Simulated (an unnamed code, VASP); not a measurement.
## Zn2Cd3O5 in VASP and in the unnamed code

Contents of INCAR:

```
ALGO = Normal ; EDIFF = 1E-6
ENCUT = 520 ; GGA = PE
ISIF = 2 ; ISMEAR = 0
LASPH = T ; LCHARG = F
LREAL = F ; LWAVE = F
NBANDS = 56 ; NELM = 80
PREC = Accurate ; SIGMA = 0.1
```

KPOINTS

```
k-points
0
Gamma
  8 8 8
```

The input POSCAR:

```
Zn2Cd3O5
1.0
   -1.7268371000      1.7268371000     12.4867607000
    1.7268371000     -1.7268371000     12.4867607000
    1.7268371000      1.7268371000    -12.4867607000
Zn Cd O
2 3 5
Direct
    0.5973840000      0.5973840000      0.0000000000
    0.4026160000      0.4026160000      0.0000000000
    0.0000000000      0.0000000000      0.0000000000
    0.1947240000      0.1947240000      0.0000000000
    0.8052760000      0.8052760000      0.0000000000
    0.6392270000      0.1392270000      0.5000000000
    0.2500000000      0.7500000000      0.5000000000
    0.8607730000      0.3607730000      0.5000000000
    0.4445220000      0.9445220000      0.5000000000
    0.0554780000      0.5554780000      0.5000000000
```

Input for the unnamed code:

```yaml
crystal:
  lattice:
    - [-1.7268371, 1.7268371, 12.4867607]
    - [1.7268371, -1.7268371, 12.4867607]
    - [1.7268371, 1.7268371, -12.4867607]
  atoms:
    - { symbol: Zn, position: [0.597384, 0.597384, 0.0] }
    - { symbol: Zn, position: [0.402616, 0.402616, 0.0] }
    - { symbol: Cd, position: [0.0, 0.0, 0.0] }
    - { symbol: Cd, position: [0.194724, 0.194724, 0.0] }
    - { symbol: Cd, position: [0.805276, 0.805276, 0.0] }
    - { symbol: O, position: [0.639227, 0.139227, 0.5] }
    - { symbol: O, position: [0.25, 0.75, 0.5] }
    - { symbol: O, position: [0.860773, 0.360773, 0.5] }
    - { symbol: O, position: [0.444522, 0.944522, 0.5] }
    - { symbol: O, position: [0.055478, 0.555478, 0.5] }
basis:
  ecutwfc: 420
kpoints:
  mp_grid: { grid: [8, 8, 8] }
hamiltonian:
  xc: pbe
scf:
  occupations: { method: gaussian, width: 0.1 }
  lower_state_search: "off"
output:
  forces: true
  stress: true
  eigenvalues: true
```

Alike in both runs: task single point; functional PBE; k mesh 8 × 8 × 8; occupations gaussian, width 0.1 eV; no spin polarisation.

|  | VASP | unnamed code |
| --- | --- | --- |
| version | VASP 6.6.1 | unnamed code |
| potentials or method | VASP PAW PBE potentials, release 64 (Zn, Cd, O) | scalar-relativistic, plane waves, PAW |
| plane-wave cutoff (eV) | 520 | 420 |
| valence electrons in the cell | 90 | 114 |

```tsv
	VASP	unnamed code	unnamed code less VASP
gap on the k mesh at the Fermi level (eV)	none	none	-
pressure (GPa)	1.1	0.0	-1.06
traceless stress, the component that is largest in VASP (GPa)	0.07	0.01	-0.061
rms of the force components (eV/Å)	0.018	0.000	-0.0174
```

Atom by atom the forces differ by 0.017 eV/Å (rms over components). A gap of «none» marks a metal or a gap that the smearing closes. VASP's potentials hold 90 valence electrons a cell and the unnamed code's 114, so a difference there can come from the potentials and not from the codes.

Run times:

|  | VASP | unnamed code |
| --- | --- | --- |
| wall time | not given | 16 s |
| run on | 1 core | 4 threads |
| processor | AMD EPYC 9R45 (Zen 5) | Arm Neoverse V1 |
| launch command | `mpirun -np 1 vasp_std > vasp.out` | `dft run input.yaml --threads 4 --pin off --max-ram 8192MiB --backend cpu --events-out ev --progress --plain --runs-dir out` |

Each time is that of a single run on a host shared with other jobs, which can slow it. A run may also have computed things that aren't shown. The unnamed code was a development build.
